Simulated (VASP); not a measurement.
# Te2Mo (P6_3/mmc) in VASP: further runs, part 2 of 2

VASP 6.6.1. Earlier steps stand in the parts before.

**5. Single point, PBEsol (23.47 Å³/atom)**

This run uses another cell than the first one, of 23.47 Å³/atom.

Contents of INCAR:

```
PREC     = Accurate       # precision mode
ENCUT    = 520            # plane-wave cutoff, eV
EDIFF    = 1E-6           # SCF threshold, eV
ISMEAR   = -1             # smearing method
SIGMA    = 0.05           # smearing width, eV
LREAL    = F              # projectors in reciprocal space
LASPH    = T              # aspherical terms in the spheres
NELM     = 100            # most SCF steps
ALGO     = Normal         # electronic algorithm
ISIF     = 2              # what is computed and relaxed
LWAVE    = F              # write WAVECAR
LCHARG   = F              # write CHGCAR
GGA      = PS             # functional
NBANDS   = 35             # bands
```

Contents of KPOINTS:

```
Automatic mesh
0
Gamma
  9 9 2
```

Contents of POSCAR:

```
Te2Mo
1.0
    3.4463798477      0.0000000000      0.0000000000
   -1.7231899238      2.9846524992      0.0000000000
    0.0000000000      0.0000000000     13.6883444487
Te Mo
4 2
Direct
    0.6666666667      0.3333333333      0.3790000000
    0.3333333333      0.6666666667      0.8790000000
    0.6666666667      0.3333333333      0.1210000000
    0.3333333333      0.6666666667      0.6210000000
    0.6666666667      0.3333333333      0.7500000000
    0.3333333333      0.6666666667      0.2500000000
```

Potentials or basis: VASP PAW PBE potentials, release 64 (Te, Mo_sv).

On the command line:

```bash
> cat potpaw_PBE.64/Te/POTCAR potpaw_PBE.64/Mo_sv/POTCAR > POTCAR
> mpirun -np 1 vasp_std > vasp.out
```

OUTCAR:

```text
PREC = Accurate
   ENCUT = 520
   EDIFF = 1E-6
   ISMEAR = -1
   LREAL = F
   LASPH = T
   NELM = 100
   ISIF = 2
   GGA = PS

 ion  position               nearest neighbor table
   1  0.667  0.333  0.379-   6 2.66   6 2.66   6 2.66   3 3.53
   2  0.333  0.667  0.879-   5 2.66   5 2.66   5 2.66   4 3.53
   3  0.667  0.333  0.121-   6 2.66   6 2.66   6 2.66   1 3.53
   4  0.333  0.667  0.621-   5 2.66   5 2.66   5 2.66   2 3.53
   5  0.667  0.333  0.750-   2 2.66   4 2.66   2 2.66   4 2.66   2 2.66   4 2.66
[... 1119 lines left out ...]
  -------------------------------------------------------------------------------------
  Total        4.6734482      4.6734482      6.9065484      0.0000000      0.0000000      0.0000000
  in kB       53.1790005     53.1790005     78.5893685      0.0000000      0.0000000      0.0000000
  external PRESSURE =      61.6491231 kB  Pullay stress =       0.0000000 kB

 VOLUME and BASIS-vectors are now :
 -----------------------------------------------------------------------------
  energy-cutoff  :      520.00
  volume of cell :      140.80
      direct lattice vectors                 reciprocal lattice vectors
     3.446379848  0.000000000  0.000000000     0.290159543  0.167523690  0.000000000
    -1.723189924  2.984652499  0.000000000     0.000000000  0.335047380  0.000000000
     0.000000000  0.000000000 13.688344449     0.000000000  0.000000000  0.073054854

 POSITION                                       TOTAL-FORCE (eV/Angst)
 -----------------------------------------------------------------------------------
      1.72319      0.99488      5.18788        -0.000000      0.000000      0.876138
     -0.00000      1.98977     12.03205        -0.000000      0.000000      0.876138
      1.72319      0.99488      1.65629         0.000000      0.000000     -0.876138
     -0.00000      1.98977      8.50046        -0.000000      0.000000     -0.876138
      1.72319      0.99488     10.26626         0.000000     -0.000000     -0.000000
     -0.00000      1.98977      3.42209        -0.000000      0.000000     -0.000000
 -----------------------------------------------------------------------------------
    total drift:                               -0.000000      0.000000     -0.000000

  FREE ENERGIE OF THE ION-ELECTRON SYSTEM (eV)
  ---------------------------------------------------
  free  energy   TOTEN  =       -39.2529282775 eV

  energy  without entropy=      -39.2528707348  energy(sigma->0) =      -39.25289951
```

OSZICAR:

```text
N       E                     dE             d eps       ncg     rms          rms(c)
DAV:   1     0.411803661969E+03    0.41180E+03   -0.27061E+04  1888   0.135E+03
DAV:   2    -0.188457478236E+02   -0.43065E+03   -0.41784E+03  2069   0.328E+02
DAV:   3    -0.401486701672E+02   -0.21303E+02   -0.20871E+02  2071   0.648E+01
DAV:   4    -0.405910679316E+02   -0.44240E+00   -0.44129E+00  1983   0.937E+00
DAV:   5    -0.406013629790E+02   -0.10295E-01   -0.10293E-01  2097   0.146E+00    0.259E+01
DAV:   6    -0.396521088324E+02    0.94925E+00   -0.47704E+00  1840   0.122E+01    0.958E+00
DAV:   7    -0.395927667996E+02    0.59342E-01   -0.34721E+00  1743   0.890E+00    0.606E+00
DAV:   8    -0.392541488775E+02    0.33862E+00   -0.86779E-01  1752   0.508E+00    0.292E+00
DAV:   9    -0.392597960569E+02   -0.56472E-02   -0.15340E-01  1965   0.174E+00    0.136E+00
DAV:  10    -0.392528992381E+02    0.68968E-02   -0.32669E-02  1805   0.107E+00    0.449E-01
DAV:  11    -0.392530320378E+02   -0.13280E-03   -0.14338E-03  1840   0.197E-01    0.221E-01
DAV:  12    -0.392529922615E+02    0.39776E-04   -0.26023E-04  1932   0.694E-02    0.191E-01
DAV:  13    -0.392529280065E+02    0.64255E-04   -0.20652E-04  1842   0.757E-02    0.475E-02
DAV:  14    -0.392529314887E+02   -0.34822E-05   -0.96457E-06  1669   0.157E-02    0.505E-02
DAV:  15    -0.392529302789E+02    0.12099E-05   -0.44315E-07   984   0.390E-03    0.332E-02
DAV:  16    -0.392529284217E+02    0.18571E-05   -0.41828E-06  1539   0.110E-02    0.833E-03
DAV:  17    -0.392529282775E+02    0.14426E-06   -0.34584E-07   903   0.299E-03
   1 F= -.39252928E+02 E0= -.39252900E+02  d E =-.575426E-04
```

Run time: 77 s. Hardware: 1 thread of Intel Xeon 6975P-C (Granite Rapids), shared host; peak memory 0.32 GiB.

Results:

```yaml
Free_energy: -39.2529 eV
Pressure: 6.2 GPa
Largest_force: 0.876 eV/Å
Band_gap_on_the_k_mesh: 0.71 eV (least direct gap 1.13 eV)
```

Forces on the atoms (eV/Å):
```
Te   0.000  0.000  0.876
Te   0.000  0.000  0.876
Te   0.000  0.000 -0.876
Te   0.000  0.000 -0.876
Mo   0.000  0.000  0.000
Mo   0.000  0.000  0.000
```

Levels at points of the mesh, in eV from the valence-band top:
| k point | band 24 | band 25 | band 26 | band 27 | band 28 | band 29 |
| --- | --- | --- | --- | --- | --- | --- |
| (0.00, 0.00, 0.00) | -1.14 | -0.28 | 0.00 | 3.12 | 3.12 | 3.27 |
| (0.00, 0.00, 0.50) | -1.16 | -0.08 | -0.08 | 3.17 | 3.17 | 3.17 |

Caveat: the cell stands under pressure; the PAW data sets were made with another functional, which shifts forces and pressure a little; spin-orbit coupling is left out, which moves the levels of the heavy elements; this functional lacks dispersion, which binds layers or chains, so the pressure and a relaxed spacing across them are unreliable. A k mesh can miss the band edges.

**6. Summary**

| level | cell | k mesh | smearing | dipole correction | gap on the mesh (eV) | pressure (GPa) | largest force (eV/Å) |
| --- | --- | --- | --- | --- | --- | --- | --- |
| PBE+D2 | a = 3.518, b = 3.518, c = 13.974 Å, angles 90.0, 90.0, 120.0°, 6 atoms | 6 × 6 × 2 | gaussian 0.02 eV | - | 0.82 | 1.1 | 0.22 |
| PBE+TS | a = 3.518, b = 3.518, c = 13.974 Å, angles 90.0, 90.0, 120.0°, 6 atoms | 6 × 6 × 2 | gaussian 0.02 eV | - | 0.82 | 0.7 | 0.28 |
| PBEsol | a = 3.446, b = 3.446, c = 13.688 Å, angles 90.0, 90.0, 120.0°, 6 atoms | 9 × 9 × 2 | fermi-dirac 0.05 eV | no | 0.71 | 6.2 | 0.88 |

Alike in all rows: task single point; potentials or basis VASP PAW PBE potentials, release 64 (Te, Mo_sv); no spin polarisation; cutoff (eV) 520.

Caveats: spin-orbit coupling is left out, which moves the levels of the heavy elements; the cell stands under pressure (at least some runs); the PAW data sets were made with another functional, which shifts forces and pressure a little (at least some runs); this functional lacks dispersion, which binds layers or chains, so the pressure and a relaxed spacing across them are unreliable (at least some runs).

Total energies depend on the potentials used, so only differences within one code and one set of settings carry meaning.

**7. Comparison with measurements**

Step 3. Measured gap of Te2Mo: 0.88 eV (indirect; 300 K; quoted in “Broadband infrared study of pressure-tunable Fano resonance and metallization transition in 2H-MoTe2”, 2022, pmc:9569381). This calculation gives 0.82 eV (-0.06 eV). Spin-orbit coupling on Mo, Te is left out. The value is that of PBE+TS on a finite k mesh, which can miss the band edges, without temperature or zero-point motion. Semilocal functionals fall short of measured gaps as a rule.

Step 4. A measured gap of Te2Mo is 0.88 eV (indirect; 300 K; quoted in “Broadband infrared study of pressure-tunable Fano resonance and metallization transition in 2H-MoTe2”, 2022, pmc:9569381); the calculated 0.82 eV misses it by -0.06 eV. Spin-orbit coupling on Mo, Te is left out. The value is that of PBE+TS on a finite k mesh, which can miss the band edges, without temperature or zero-point motion. Semilocal functionals fall short of measured gaps as a rule.
